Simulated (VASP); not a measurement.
HfCo2, 6 atoms in the cell. The structure is cubic, space group Fd-3m (No. 227). Conventional cell: a = 6.770 Å, b = 6.770 Å, c = 6.770 Å, α = 90.00°, β = 90.00°, γ = 90.00°. Hf (site symmetry -43m) has 12 Co at 2.81 Å and 4 Hf at 2.93 Å within 3.7 Å. Within 3.2 Å of Co (site symmetry -3m) lie 6 Co at 2.39 Å and 6 Hf at 2.81 Å. 

| Item | Value |
| --- | --- |
| Program | VASP 6.6.1 |
| Task | single point |
| Functional | PBEsol |
| Potentials or basis | VASP PAW PBE potentials, release 64 (Hf_pv, Co) |
| Cutoff | 520 eV |
| k mesh | 10 × 10 × 10 |
| Occupations | gaussian, width 0.1 eV |
| Spin | collinear spin, ferromagnetic start |
| Starting moments | [0.0, 0.0, 0.22, 0.22, 0.22, 0.22] μB |
| Dipole correction | no |
| Further INCAR settings | ALGO = Normal; EDIFF = 1e-06; NBANDS = 41 |

Potentials or basis: VASP PAW PBE potentials, release 64 (Hf_pv, Co).

Launch:

```sh
$ cat potpaw_PBE.64/Hf_pv/POTCAR potpaw_PBE.64/Co/POTCAR > POTCAR
$ mpirun -np 1 vasp_std > vasp.out
```

Hardware: 1 thread of Intel(R) Xeon(R) Processor (Emerald Rapids), on a shared host.

**Question.** Estimate the wall time of this run.

**Answer.** Wall time 11 min on 1 thread of Intel(R) Xeon(R) Processor (Emerald Rapids), on a shared host, peak memory 0.38 GiB. Counts: scf iterations 19, k points 47.
